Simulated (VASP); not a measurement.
## TiAl3: single point with PBEsol

The system is TiAl3.

```xyz
4
Lattice="-1.9076 1.9076 4.2766 1.9076 -1.9076 4.2766 1.9076 1.9076 -4.2766" Properties=species:S:1:pos:R:3 pbc="T T T"
Ti   -0.0396    0.0000    0.0000
Al   -0.0391    0.0000    4.2766
Al    0.0547    1.9076    2.1383
Al    1.9623    0.0000    2.1383
```

This cell differs from its parent crystal: atoms displaced along a vibrational mode.

| Quantity | Value |
| --- | --- |
| Program | VASP 6.6.1 |
| Task | single point |
| Functional | PBEsol |
| Potentials or basis | VASP PAW PBE potentials, release 64 (Ti_sv, Al) |
| Cutoff | 520 eV |
| k mesh | 14 × 14 × 14 |
| Occupations | gaussian, width 0.15 eV |
| Spin | no spin polarisation |
| Dipole correction | no |
| Further INCAR settings | ALGO = Fast; EDIFF = 1e-06; NBANDS = 18 |

```yaml
Pressure: 0.3 GPa
Largest_force: 0.363 eV/Å
Band_gap_on_the_k_mesh: zero (an odd number of electrons rules out a gap without spin polarisation)
```

Forces in eV/Å, atoms in the order of the input:
```
Ti   0.363  0.000  0.000
Al   0.203  0.000  0.000
Al  -0.283  0.000 -0.002
Al  -0.283  0.000  0.002
```

Stress tensor (GPa, compression positive):
```
0.41 0.00 0.00
0.00 0.19 0.00
0.00 0.00 0.45
```

Levels at points of the mesh, in eV from the Fermi level:
```csv
k point,band 7,band 8,band 9,band 10,band 11,band 12,band 13,band 14,band 15,band 16
"(0.00, 0.00, 0.00)",-2.64,-1.43,-1.24,-1.23,0.85,1.76,1.77,2.20,2.48,3.84
"(0.50, 0.00, 0.00)",-3.64,-2.95,-1.06,-0.28,0.51,1.82,2.12,2.74,3.14,4.57
"(0.00, 0.50, 0.00)",-3.64,-2.95,-1.06,-0.28,0.51,1.82,2.11,2.73,3.19,4.55
"(0.50, 0.50, 0.00)",-4.39,-3.79,-2.71,-2.21,-1.00,1.78,1.96,2.69,2.86,3.25
"(0.50, 0.50, 0.50)",-2.02,-0.92,-0.91,-0.24,0.70,0.71,0.96,3.06,4.78,6.16
```

It took 42 min on 1 thread of Intel Xeon 8259CL, on a shared host, peak memory 0.6 GiB.

Caveat: the cell differs from its parent crystal (atoms displaced along a vibrational mode); the PAW data sets were made with another functional, which shifts forces and pressure a little.
